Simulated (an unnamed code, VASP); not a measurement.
## Two plane-wave programs on C

```xyz
2
Lattice="2.3521 0.0000 0.0000 -1.1760 2.0415 0.0084 0.0000 0.0335 8.4273" Properties=species:S:1:pos:R:3 pbc="T T T"
C     0.0000    1.3429   -0.0509
C     1.1760    0.6985    0.0593
```

Alike in both runs: task single point; functional PBEsol; k mesh 18 × 18 × 6; occupations gaussian, width 0.1 eV; no spin polarisation.

```csv
,VASP,unnamed code
version,VASP 6.6.1,unnamed code
potentials or method,"VASP PAW PBE potentials, release 64 (C)","scalar-relativistic, plane waves, PAW"
plane-wave cutoff (eV),520,420
valence electrons in the cell,8,8
```

|  | VASP | unnamed code | unnamed code less VASP |
| --- | --- | --- | --- |
| gap on the k mesh at the Fermi level (eV) | 0.54 | 0.54 | 0.000 |
| least direct gap on the mesh (eV) | 0.54 | 0.54 | 0.000 |
| rms of the force components (eV/Å) | 1.796 | 1.800 | +0.0041 |

VASP's potentials were made for PBE, not for PBEsol. Atom by atom the forces differ by 0.004 eV/Å (rms over components).

How long it took:

- unnamed code: 21 s of wall time on 1 thread (processor not recorded), started by `dft run input.yaml --threads 1 --pin off --max-ram 1331MiB --backend cpu --events-out ev --progress --plain --runs-dir out`.

Each run was timed once on a host shared with other jobs, which can slow it. A time includes anything else that the run computed. The unnamed code was a development build.
